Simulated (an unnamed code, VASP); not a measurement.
## Ni3Ge in VASP and in the unnamed code

```xyz
8
Lattice="-3.5249 0.0000 0.0000 0.0000 3.5249 3.5249 0.0000 3.5249 -3.5249" Properties=species:S:1:pos:R:3 pbc="T T T"
Ni   -1.7625    3.5249    1.7625
Ni   -1.7625    3.5249   -1.7625
Ni   -3.5249    1.7625    1.7625
Ni   -3.5249    1.7625   -1.7625
Ni   -1.7625    1.7625    0.0000
Ni   -1.7625    5.2874    0.0000
Ge    0.0000    3.5249    0.0000
Ge    0.0000    0.0000    0.0000
```

Alike in both runs: task single point; functional PBEsol; k mesh 10 × 8 × 8; occupations gaussian, width 0.15 eV; no spin polarisation.

|  | VASP | unnamed code |
| --- | --- | --- |
| version | VASP 6.6.1 | unnamed code |
| potentials or method | VASP PAW PBE potentials, release 64 (Ni, Ge_d) | scalar-relativistic, plane waves, PAW |
| plane-wave cutoff (eV) | 520 | 420 |
| valence electrons in the cell | 88 | 136 |

```tsv
	VASP	unnamed code	unnamed code less VASP
gap on the k mesh at the Fermi level (eV)	none	none	-
pressure (GPa)	0.4	0.0	-0.35
```

VASP's potentials were made for PBE, not for PBEsol. A gap of «none» marks a metal or a gap that the smearing closes. The functional is the same, so the differences come from potentials, cutoffs and numerics. VASP's potentials hold 88 valence electrons a cell and the unnamed code's 136, so a difference there can come from the potentials and not from the codes.

Cost of the runs:

|  | VASP | unnamed code |
| --- | --- | --- |
| wall time | not given | 15 s |
| run on | 1 core | 2 threads |
| processor | AMD EPYC 7R13 (Zen 3) | Arm Neoverse V2 |
| launch command | `mpirun -np 1 vasp_std > vasp.out` | `dft run input.yaml --threads 2 --pin off --max-ram 5120MiB --backend cpu --events-out ev --progress --plain --runs-dir out` |

Each run was timed once on a host shared with other jobs, which can slow it. A run may also have computed things that aren't shown. The unnamed code was a development build. These times show the scale of the cost.
